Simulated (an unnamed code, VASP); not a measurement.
**Two plane-wave programs on AlGa3N4**

The input POSCAR:

```
AlGa3N4
1.0
    5.2930878080      0.0000000000      0.0000166728
    0.0000000000      3.2583167355      0.0000000000
   -0.0038052100      0.0000000000      5.3126847406
Al Ga N
1 3 4
Direct
    0.0005828853      0.5000000000      0.6672982354
    0.4991712869      0.5000000000      0.3350606988
    0.4992511917      0.0000000000      0.8314570704
    0.9998609984      0.0000000000      0.1661913851
    0.1194130440      0.5000000000      0.3406010344
    0.1173310426      0.0000000000      0.8259310373
    0.6202395499      0.0000000000      0.1661937141
    0.6317500112      0.5000000000      0.6672678245
```

The input INCAR.step1:

```
SYSTEM = AlGa3N4
PREC = Accurate
ENCUT = 520
ISMEAR = 0
SIGMA = 0.05
LREAL = .FALSE.
LASPH = .TRUE.
NELM = 60
NBANDS = 41
GGA = PE
ALGO = Normal
EDIFF = 1E-4
LWAVE = .TRUE.
LCHARG = .FALSE.
```

The input INCAR.step2:

```
SYSTEM = AlGa3N4
PREC = Accurate
ENCUT = 520
EDIFF = 1E-6
ISMEAR = 0
SIGMA = 0.05
LREAL = .FALSE.
LASPH = .TRUE.
NELM = 60
ALGO = Normal
ISIF = 2
LWAVE = .FALSE.
LCHARG = .FALSE.
METAGGA = R2SCAN
LMIXTAU = .TRUE.
NBANDS = 41
ISTART = 1
```

KPOINTS

```
Automatic mesh
0
G
  6 8 4
  0 0 0
```

Input for the unnamed code:

```yaml
crystal:
  lattice:
    - [5.293087808, 0.0, 1.66728e-05]
    - [0.0, 3.2583167355, 0.0]
    - [-0.00380521, 0.0, 5.3126847406]
  atoms:
    - { symbol: Al, position: [0.0005828853, 0.5, 0.6672982354] }
    - { symbol: Ga, position: [0.4991712869, 0.5, 0.3350606988] }
    - { symbol: Ga, position: [0.4992511917, 0.0, 0.8314570704] }
    - { symbol: Ga, position: [0.9998609984, 0.0, 0.1661913851] }
    - { symbol: "N", position: [0.119413044, 0.5, 0.3406010344] }
    - { symbol: "N", position: [0.1173310426, 0.0, 0.8259310373] }
    - { symbol: "N", position: [0.6202395499, 0.0, 0.1661937141] }
    - { symbol: "N", position: [0.6317500112, 0.5, 0.6672678245] }
basis:
  ecutwfc: 500
kpoints:
  mp_grid: { grid: [6, 8, 4] }
hamiltonian:
  xc: r2scan
scf:
  occupations: { method: gaussian, width: 0.05 }
output:
  forces: true
  stress: true
  eigenvalues: true
  write_density: true
  write_potential: true
  elf: true
  volumetric_format: npy
```

Change from the starting cell: strain +0.030 along x and y, -0.030 along z, atoms carried along.

Alike in both runs: task single point; functional r2SCAN; k mesh 6 × 8 × 4; occupations gaussian, width 0.05 eV; no spin polarisation.

|  | VASP | unnamed code |
| --- | --- | --- |
| version | VASP 6.6.1 | unnamed code |
| potentials or method | VASP PAW PBE potentials, release 64 (Al, Ga_d, N) | scalar-relativistic, plane waves, PAW |
| plane-wave cutoff (eV) | 520 | 500 |
| valence electrons in the cell | 62 | 62 |

The unnamed code gave:

| Quantity | Value |
| --- | --- |
| gap on the k mesh at the Fermi level (eV) | 2.46 |
| least direct gap on the mesh (eV) | 2.46 |
| pressure (GPa) | -4.7 |
| traceless stress, the component that is largest in VASP (GPa) | 13.37 |
| rms of the force components (eV/Å) | 0.362 |

Question: Estimate VASP's values.

Answer: gap on the k mesh at the Fermi level (eV): 2.46; least direct gap on the mesh (eV): 2.46; pressure (GPa): -4.0; traceless stress, the component that is largest in VASP (GPa): 13.54; rms of the force components (eV/Å): 0.376.

VASP's potentials were made for PBE, not for r2SCAN. Atom by atom the forces differ by 0.031 eV/Å (rms over components). With one functional, cell and mesh, what is left measures potentials, basis and numerics.

Time and hardware:

- unnamed code: 8.6 s of wall time on 2 threads of an AMD EPYC 9R45 (Zen 5), started by `dft run input.yaml --threads 2 --pin off --max-ram 5120MiB --backend cpu --events-out ev --progress --plain --runs-dir out`.

Each run was timed once on a shared host, so it is rough. A run may also have computed things that aren't shown. The unnamed code was a development build.
